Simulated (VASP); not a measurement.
# GaSnO3 (P1) in VASP: single point with r2SCAN

Aim: the single point of GaSnO3 with r2SCAN.

Everything below comes from runs of VASP 6.6.1. Logs are shortened: lines on timing, memory, paths and dates and some standing lists are left out, and cuts for length are marked.

## 1. The cell of the first run

The typed cell holds 10 atoms: a = 3.229 Å, b = 3.308 Å, c = 11.908 Å, α = 89.01°, β = 89.57°, γ = 59.29°.

## 2. Single point, r2SCAN

POSCAR

```
GaSnO3
1.0
    1.5771009900      2.8173224000      0.0121250100
   -1.6566823600      2.8632689700      0.0284428800
   -0.0593522600      0.0851883200     11.9075591600
O Ga Sn
6 2 2
Direct
    0.3326920000      0.3043880000      0.0842460000
    0.7137000000      0.6306190000      0.5976100000
    0.3602340000      0.3778620000      0.4094360000
    0.5280590000      0.7101190000      0.9067920000
    0.0242930000      0.9588110000      0.2445920000
    0.9753510000      0.0285020000      0.7487760000
    0.2778010000      0.3363770000      0.2794500000
    0.6480940000      0.6380140000      0.7497640000
    0.0536550000      0.9719650000      0.0292500000
    0.9319120000      0.9983010000      0.5159610000
```

INCAR.step1

```
SYSTEM = GaSnO3
  PREC = Accurate
  ENCUT = 520
  ISMEAR = -5
  SIGMA = 0.1
  LREAL = .False.
  LASPH = .True.
  NELM = 100
  GGA = PE
  ALGO = Normal
  EDIFF = 1E-4
  LWAVE = .True.
  LCHARG = .False.
```

INCAR.step2

```
SYSTEM = GaSnO3
  PREC = Accurate
  ENCUT = 520
  EDIFF = 1E-7
  ISMEAR = -1
  SIGMA = 0.1
  LREAL = .False.
  LASPH = .True.
  NELM = 100
  ALGO = Normal
  ISIF = 2
  LWAVE = .False.
  LCHARG = .False.
  METAGGA = R2SCAN
  LMIXTAU = .True.
  LORBIT = 11
  ISTART = 1
```

KPOINTS

```
regular mesh
0
Gamma
  6 6 2
  0 0 0
```

Potentials or basis: VASP PAW PBE potentials, release 64 (O, Ga_d, Sn_d).

Launch:

```sh
cat potpaw_PBE.64/O/POTCAR potpaw_PBE.64/Ga_d/POTCAR potpaw_PBE.64/Sn_d/POTCAR > POTCAR
cp INCAR.step1 INCAR
mpirun -np 1 vasp_std > vasp.out
cp INCAR.step2 INCAR
mpirun -np 1 vasp_std > vasp.out
```

OUTCAR:

```text
SYSTEM = GaSnO3
   PREC = Accurate
   ENCUT = 520
   EDIFF = 1E-7
   ISMEAR = -1
   LREAL = .False.
   LASPH = .True.
   NELM = 100
   ISIF = 2
   METAGGA = R2SCAN
   LORBIT = 11
   ISTART = 1

 ion  position               nearest neighbor table
   1  0.333  0.304  0.084-   9 1.87   9 2.01   9 2.11   7 2.33
   2  0.714  0.631  0.598-   8 1.82  10 1.94  10 2.09  10 2.38
   3  0.360  0.378  0.409-   7 1.59  10 2.05  10 2.21  10 2.61
   4  0.528  0.710  0.907-   8 1.90   9 1.97   9 2.58   9 2.71
   5  0.024  0.959  0.245-   7 1.83   7 1.86   7 2.11   9 2.57
   6  0.975  0.029  0.749-   8 1.73   8 1.88   8 2.04  10 2.78
   7  0.278  0.336  0.279-   3 1.59   5 1.83   5 1.86   5 2.11   1 2.33
   8  0.648  0.638  0.750-   6 1.73   2 1.82   6 1.88   4 1.90   6 2.04  10 3.31
   9  0.054  0.972  0.029-   1 1.87   4 1.97   1 2.01   1 2.11   5 2.57   4 2.58   4 2.71
  10  0.932  0.998  0.516-   2 1.94   3 2.05   2 2.09   3 2.21   2 2.38   3 2.61   6 2.78   8 3.31

  LATTYP: Found a triclinic cell.
 ALAT       =     3.2341509110
 B/A-ratio  =     1.7166917351
 C/A-ratio  =     3.6819592289
 COS(alpha) =     0.0015030870
 COS(beta)  =     0.0101305918
 COS(gamma) =     0.8593213575

  Lattice vectors:

 A1 = (  -3.2337833500,   0.0459465700,   0.0163178700)
 A2 = (  -4.8108843400,  -2.7713758300,   0.0041928600)
 A3 = (  -0.0593522600,   0.0851883200,  11.9075591600)

Analysis of symmetry for initial positions (statically):
=====================================================================
 Subroutine PRICEL returns:
 Original cell was already a primitive cell.

 Routine SETGRP: Setting up the symmetry group for a
 triclinic supercell.

 Subroutine GETGRP returns: Found  1 space group operations
 (whereof  1 operations were pure point group operations)
 out of a pool of  2 trial point group operations.

The static configuration has the point symmetry C_1 .

Analysis of symmetry for dynamics (positions and initial velocities):
=====================================================================
 Subroutine PRICEL returns:
 Original cell was already a primitive cell.

 Routine SETGRP: Setting up the symmetry group for a
 triclinic supercell.

 Subroutine GETGRP returns: Found  1 space group operations
 (whereof  1 operations were pure point group operations)
[... 130 lines left out ...]
   NUPDOWN=      -1.0000    fix difference up-down
   EMIN   =  10.00;   EMAX   =-10.00  energy-range for DOS
   EFERMI =   0.00;   METHOD = LEGACY
   ISMEAR =    -1;   SIGMA  =   0.10  broadening in eV -4-tet -1-fermi 0-gaus
   EFERMI_NEDOS =   21; number of points for ismear=-14 and -15
   IALGO  =     38    algorithm
   IMIX   =      4    mixing-type and parameters
     AMIX     =   0.40;   BMIX     =  1.00
     AMIX_MAG =   1.60;   BMIX_MAG =  1.00
  volume/ion in A,a.u.               =      10.93        73.79
  Fermi-wavevector in a.u.,A,eV,Ry     =   1.534251  2.899313 32.027093  2.353925
  Thomas-Fermi vector in A             =   2.641205
   LORBIT       =     11    0 simple, 1 ext, 2 COOP (PROOUT), +10 PAW based schemes
   METAGGA = R2SCAN    functional components
   LHFCALC =     F    Hartree Fock is set to
   AEXX    =    0.0000 exact exchange contribution
   IVDW    =     0    specifies the selected vdW correction
   LEPSILON=     F    determine dielectric tensor
   LRPA    =     F    only Hartree local field effects (RPA)
 non-spin polarized calculation
  energy-cutoff  :      520.00
  volume of cell :      109.34
 maximum number of plane-waves:      2979
   NGX = 13   NGY = 13   NGZ = 45

 number of electron      90.0000000 magnetization

 Free energy of the ion-electron system (eV)
  ---------------------------------------------------
  ext. energy  EPLUGINS =         0.00000000
  ---------------------------------------------------
  free energy    TOTEN  =      -119.53388902 eV

  energy without entropy =     -119.45267576  energy(sigma->0) =     -119.49328239

 E-fermi :  10.1200     XC(G=0): -12.6756

 val. band max:        9.9879442949   @ k =   0.0000   0.0000   0.0000
 cond. band min:      10.1314470292   @ k =   0.0000   0.0000   0.5000
 fundamental gap:      0.1435027343
 Fermi energy:        10.1200407513

 k-point     1 :       0.0000    0.0000    0.0000
  band No.  band energies     occupation
      1     -15.9160      2.00000
      2     -14.7547      2.00000
      3     -14.7353      2.00000
      4     -14.6864      2.00000
      5     -14.6632      2.00000
      6     -14.4906      2.00000
[... 1357 lines left out ...]
     53      16.1864      0.00000
     54      16.9718      0.00000

 [... further k-points ...]
[... 5 lines left out ...]
  --------------------------------------------------------------------------------------
  -------------------------------------------------------------------------------------
  Total       25.7514312     25.8695423     33.6183178     -3.6339025      2.7358609      2.5287882
  in kB      377.3408867    379.0715926    492.6159534    -53.2483021     40.0891187     37.0548413
  external PRESSURE =     416.3428109 kB  Pullay stress =       0.0000000 kB

 VOLUME and BASIS-vectors are now :
 -----------------------------------------------------------------------------
  energy-cutoff  :      520.00
  volume of cell :      109.34
      direct lattice vectors                 reciprocal lattice vectors
     1.577100990  2.817322400  0.012125010     0.311799879  0.180404240  0.000263504
    -1.656682360  2.863268970  0.028442880    -0.306808817  0.171759516 -0.002758055
    -0.059352260  0.085188320 11.907559160     0.000415362 -0.000593970  0.083986587

 POSITION                                       TOTAL-FORCE (eV/Angst)
 -----------------------------------------------------------------------------------
      0.01541      1.81602      1.01586         0.210470      2.687972      2.602235
      0.04537      3.86726      7.14267        -0.645379     -1.121086     -0.053809
     -0.08217      2.13170      4.89050         0.125253      1.049084      6.611869
     -0.39746      3.59822     10.82428         1.852711      0.882887      1.591150
     -1.56465      2.83461      2.94006        -1.683301      0.036343     -0.934999
      1.44657      2.89327      8.92873         2.009957     -2.760842     -0.636343
     -0.13574      1.76960      3.34050         1.348503     -1.453373     -7.771180
     -0.07938      3.71657      8.95386        -2.465458      2.006399      2.807509
     -1.52735      2.93665      0.37659        -1.479259     -3.154139     -3.668807
     -0.21477      5.52785      6.18353         0.726503      1.826755     -0.547625
 -----------------------------------------------------------------------------------
    total drift:                                0.011162      0.005826      0.030884

  FREE ENERGIE OF THE ION-ELECTRON SYSTEM (eV)
  ---------------------------------------------------
  free  energy   TOTEN  =      -119.5338890228 eV

  energy  without entropy=     -119.4526757583  energy(sigma->0) =     -119.49328239

 total charge

# of ion       s       p       d       tot
------------------------------------------
    1        1.614   3.573   0.000   5.187
    2        1.605   3.590   0.000   5.195
    3        1.604   3.624   0.000   5.228
    4        1.579   3.495   0.000   5.073
    5        1.572   3.548   0.000   5.120
    6        1.564   3.601   0.000   5.165
    7        0.754   0.943  10.393  12.090
    8        0.684   0.864  10.369  11.917
    9        1.015   1.132  10.340  12.487
   10        1.225   0.986  10.250  12.461
--------------------------------------------------
tot         13.217  25.356  41.352  79.925
```

OUTCAR.step1:

```text
SYSTEM = GaSnO3
   PREC = Accurate
   ENCUT = 520
   ISMEAR = -5
   LREAL = .False.
   LASPH = .True.
[... 1627 lines left out ...]
     -0.07938      3.71657      8.95386        -2.345873      1.918045      2.656682
     -1.52735      2.93665      0.37659        -1.591371     -3.169625     -3.592459
     -0.21477      5.52785      6.18353         0.829759      1.978130     -0.557991
 -----------------------------------------------------------------------------------
    total drift:                                0.000526      0.002397     -0.005734

  FREE ENERGIE OF THE ION-ELECTRON SYSTEM (eV)
  ---------------------------------------------------
  free  energy   TOTEN  =       -52.5148728553 eV

  energy  without entropy=      -52.5148728553  energy(sigma->0) =      -52.51487286
```

Run time: 13 min. Hardware: 1 thread of AMD EPYC 9R45 (Zen 5), shared host; peak memory 0.34 GiB.

Results:

```
Free energy                                           : -119.5339 eV
Pressure                                              : 41.6 GPa
Largest force                                         : 8.020 eV/Å
Band gap on the k mesh                                : zero (band 45 reaches 10.66 eV, above the bottom of band 46 at 8.02 eV)
Valence electrons inside the program's atomic spheres : O 5.19, 5.20, 5.23, 5.07, 5.12, 5.17; Ga 12.09, 11.92; Sn 12.49, 12.46
```

Forces on the atoms (eV/Å):
```
O    0.210  2.688  2.602
O   -0.645 -1.121 -0.054
O    0.125  1.049  6.612
O    1.853  0.883  1.591
O   -1.683  0.036 -0.935
O    2.010 -2.761 -0.636
Ga   1.349 -1.453 -7.771
Ga  -2.465  2.006  2.808
Sn  -1.479 -3.154 -3.669
Sn   0.727  1.827 -0.548
```

Stress tensor (GPa, compression positive):
```
37.73 -5.32  3.71
-5.32 37.91  4.01
 3.71  4.01 49.26
```

Levels at points of the mesh, in eV from the Fermi level:
| k point | band 42 | band 43 | band 44 | band 45 | band 46 | band 47 | band 48 | band 49 |
| --- | --- | --- | --- | --- | --- | --- | --- | --- |
| (0.00, 0.00, 0.00) | -4.82 | -4.04 | -4.00 | -3.13 | -1.24 | -0.13 | 1.12 | 1.85 |
| (0.50, 0.00, 0.00) | -4.99 | -4.33 | -4.21 | -0.28 | 0.68 | 1.44 | 2.36 | 2.76 |
| (0.00, 0.50, 0.00) | -5.29 | -4.38 | -3.94 | -0.24 | 0.29 | 2.21 | 2.64 | 3.06 |
| (0.50, 0.50, 0.00) | -5.34 | -4.45 | -3.93 | -0.31 | 0.35 | 2.16 | 2.89 | 3.02 |
| (0.00, 0.00, 0.50) | -4.95 | -4.19 | -4.00 | -2.21 | -2.10 | 0.01 | 1.39 | 1.70 |
| (0.50, 0.00, 0.50) | -4.85 | -4.25 | -4.20 | -0.30 | 0.64 | 1.53 | 2.30 | 2.77 |
| (0.00, 0.50, 0.50) | -5.06 | -4.34 | -3.89 | -0.25 | 0.28 | 2.25 | 2.64 | 3.05 |
| (0.50, 0.50, 0.50) | -5.11 | -4.45 | -3.93 | -0.31 | 0.35 | 2.23 | 2.83 | 3.03 |

Caveat: the k points lie up to 0.38 Å⁻¹ apart; the PAW data sets were made with another functional, which shifts forces and pressure a little; spin-orbit coupling is left out, which moves the levels of the heavy elements; tetrahedron occupations give inexact forces and stress in metals.
